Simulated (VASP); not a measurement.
A run of VASP 6.6.1 is set up as follows.

The input INCAR:

```
ALGO = Normal
EDIFF = 1E-6
ENCUT = 520
GGA = PE
ISIF = 2
ISMEAR = 0
LASPH = True
LCHARG = False
LREAL = False
LWAVE = False
NBANDS = 35
NELM = 100
PREC = Accurate
SIGMA = 0.05
```

KPOINTS

```
k-points
0
Gamma
  6 6 10
```

POSCAR

```
SnO2
1.0
    5.0238126979      0.0000000000      0.0000000000
    0.0000000000      5.0238269165      0.0000000000
    0.0000000000      0.0000000000      3.1097400600
Sn O
2 4
Direct
    0.5000000000      0.5000000000      0.5000000000
    0.0000000000      0.0000000000      0.0000000000
    0.3076120707      0.3076332750      0.0000000000
    0.8076120707      0.1923667250      0.5000000000
    0.1923879293      0.8076332750      0.5000000000
    0.6923879293      0.6923667250      0.0000000000
```

Potentials or basis: VASP PAW PBE potentials, release 64 (Sn_d, O).

Launch:

```sh
$ cat potpaw_PBE.64/Sn_d/POTCAR potpaw_PBE.64/O/POTCAR > POTCAR
$ mpirun -np 1 vasp_std > vasp.out
```

(1) What does it give for the band gap on the k mesh?

(2) What does it give for the largest force?

## Answers

(1) 0.65 eV.

(2) 0.044 eV/Å.

Caveat: semilocal functionals underestimate gaps, and a narrow one can read as zero; spin-orbit coupling is left out, which moves the levels of the heavy elements.

The PBE single point behind this (6 atoms in its input) took 91 s on one MPI rank of Intel Xeon 6975P-C (Granite Rapids). The host was shared with other jobs.
